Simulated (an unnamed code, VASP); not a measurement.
## Two plane-wave programs on NaC4

The input INCAR:

```
SYSTEM = NaC4
PREC     = Accurate       ! precision mode
ENCUT    = 1130           ! plane-wave cutoff, eV
EDIFF    = 1E-6           ! SCF threshold, eV
ISMEAR   = 0              ! smearing method
SIGMA    = 0.2            ! smearing width, eV
LREAL    = .False.        ! projectors in reciprocal space
LASPH    = .True.         ! aspherical terms in the spheres
NELM     = 120            ! most SCF steps
ALGO     = Normal         ! electronic algorithm
ISIF     = 2              ! what is computed and relaxed
LWAVE    = .False.        ! write WAVECAR
LCHARG   = .False.        ! write CHGCAR
GGA      = PE             ! functional
NBANDS   = 36             ! bands
GGA_COMPAT= .False.
```

KPOINTS

```
regular mesh
0
Gamma
  6 4 4
  0 0 0
```

Contents of POSCAR:

```
NaC4
1.0
    0.0000000000      4.3171158532      0.0000000000
    0.0000000000      0.0000000000      4.8387569721
    5.0566856717      0.0000000000      0.0000000000
Na C
2 8
Direct
    0.0000000000      0.5000000000      0.5000000000
    0.0000000000      0.5000000000      0.0000000000
    0.6664480841      0.0000000000      0.0000000000
    0.6664480841      0.0000000000      0.5000000000
    0.1686378385      0.0000000000      0.2500000000
    0.1686378385      0.0000000000      0.7500000000
    0.8313621615      0.0000000000      0.2500000000
    0.8313621615      0.0000000000      0.7500000000
    0.3335519159      0.0000000000      0.0000000000
    0.3335519159      0.0000000000      0.5000000000
```

Input for the unnamed code:

```yaml
crystal:
  lattice:
    - [0.0, 4.3171158532, 0.0]
    - [0.0, 0.0, 4.8387569721]
    - [5.0566856717, 0.0, 0.0]
  atoms:
    - { symbol: Na, position: [0.0, 0.5, 0.5] }
    - { symbol: Na, position: [0.0, 0.5, 0.0] }
    - { symbol: C, position: [0.6664480841, 0.0, 0.0] }
    - { symbol: C, position: [0.6664480841, 0.0, 0.5] }
    - { symbol: C, position: [0.1686378385, 0.0, 0.25] }
    - { symbol: C, position: [0.1686378385, 0.0, 0.75] }
    - { symbol: C, position: [0.8313621615, 0.0, 0.25] }
    - { symbol: C, position: [0.8313621615, 0.0, 0.75] }
    - { symbol: C, position: [0.3335519159, 0.0, 0.0] }
    - { symbol: C, position: [0.3335519159, 0.0, 0.5] }
basis:
  ecutwfc: 420
kpoints:
  mp_grid: { grid: [6, 4, 4] }
hamiltonian:
  xc: pbe
scf:
  occupations: { method: gaussian, width: 0.2 }
  lower_state_search: "off"
output:
  forces: true
  stress: true
  eigenvalues: true
```

Alike in both runs: task single point; functional PBE; k mesh 6 × 4 × 4; occupations gaussian, width 0.2 eV; no spin polarisation.

|  | VASP | unnamed code |
| --- | --- | --- |
| version | VASP 6.6.1 | unnamed code |
| potentials or method | VASP PAW PBE potentials, release 64 (Na_sv, C) | scalar-relativistic, plane waves, PAW |
| plane-wave cutoff (eV) | 1130 | 420 |
| valence electrons in the cell | 50 | 50 |

VASP gave:

* gap on the k mesh at the Fermi level (eV): none
* pressure (GPa): -0.2
* traceless stress, the component that is largest in VASP (GPa): -1.00
* rms of the force components (eV/Å): 0.091

Question: Which values does the unnamed code return?

Answer: gap on the k mesh at the Fermi level (eV): none; pressure (GPa): -0.1; traceless stress, the component that is largest in VASP (GPa): -1.04; rms of the force components (eV/Å): 0.092.

Atom by atom the forces differ by 0.001 eV/Å (rms over components). A gap of «none» marks a metal or a gap that the smearing closes.

Cost of the runs:

- unnamed code: 8.6 s of wall time on 1 thread of an Arm Neoverse V1, started by `dft run input.yaml --threads 1 --pin off --max-ram 2048MiB --backend cpu --events-out ev --progress --plain --runs-dir out`.

Each run was timed once on a shared host, so it is rough. A run may also have computed things that aren't shown. The unnamed code was a development build.
